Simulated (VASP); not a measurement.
**Ta4C3: single point with PBEsol**

The system is Ta4C3.

```
CELL_PARAMETERS angstrom
-3.10327 0.00000 0.00000
-1.55164 -2.68751 0.00000
-2.32730 -1.34367 10.16451
ATOMIC_POSITIONS crystal
Ta 0.21557 0.21557 0.18937
Ta 0.83896 0.83896 0.94263
Ta 0.62789 0.62789 0.69810
Ta 0.41738 0.41738 0.45244
C 0.02175 0.02175 0.57703
C 0.94827 0.94827 0.05730
C 0.81549 0.81549 0.32287
```

This cell differs from its parent crystal: the part above a cut slid along it.

| Quantity | Value |
| --- | --- |
| Program | VASP 6.6.1 |
| Task | single point |
| Functional | PBEsol |
| Potentials or basis | VASP PAW PBE potentials, release 64 (Ta_sv_GW, C) |
| Cutoff | 700 eV |
| k mesh | 14 × 14 × 4 |
| Occupations | gaussian, width 0.15 eV |
| Spin | no spin polarisation |

```
Pressure               : 30.9 GPa
Largest force          : 34.530 eV/Å
Band gap on the k mesh : zero (bands 32 and 33 overlap by 0.42 eV)
```

Forces in eV/Å, atoms in the order of the input:
```
Ta   -0.501  -0.289   2.450
Ta   18.708  10.801 -26.938
Ta   -0.022  -0.013   0.219
Ta    0.044   0.026  -0.269
C    -0.016  -0.009   0.236
C   -18.204 -10.510  24.669
C    -0.010  -0.006  -0.367
```

Stress tensor (GPa, compression positive):
```
 26.01  15.13 -41.01
 15.13   8.54 -23.68
-41.01 -23.68  58.27
```

Levels at points of the mesh, in eV from the Fermi level:
| k point | band 29 | band 30 | band 31 | band 32 | band 33 | band 34 | band 35 | band 36 |
| --- | --- | --- | --- | --- | --- | --- | --- | --- |
| (0.00, 0.00, 0.00) | -2.32 | -1.63 | -0.48 | -0.38 | 0.44 | 0.54 | 1.03 | 1.24 |
| (0.50, 0.00, 0.00) | -2.44 | -1.63 | -0.97 | 0.23 | 1.67 | 1.93 | 3.10 | 3.62 |
| (0.50, 0.50, 0.00) | -2.45 | -1.79 | -0.33 | 0.03 | 0.34 | 2.41 | 2.73 | 3.61 |
| (0.00, 0.00, 0.50) | -2.16 | -1.38 | -0.52 | -0.46 | 0.40 | 0.44 | 1.03 | 1.17 |
| (0.50, 0.00, 0.50) | -2.17 | -1.69 | -0.77 | -0.23 | 1.62 | 2.19 | 3.23 | 3.62 |
| (0.50, 0.50, 0.50) | -2.30 | -1.75 | -0.64 | -0.02 | 0.70 | 2.05 | 2.41 | 3.58 |

Run time: 23 min on 1 thread of AMD EPYC 7R13 Processor (Zen 3), with other jobs on the host, peak memory 0.92 GiB.

Caveat: the cell differs from its parent crystal (the part above a cut slid along it); atoms lie so close that the PAW spheres overlap strongly, which falsifies energies and pressures; the stress differs along the axes, from 9 to 58 GPa; the PAW data sets were made with another functional, which shifts forces and pressure a little; spin-orbit coupling is left out, which moves the levels of the heavy elements.
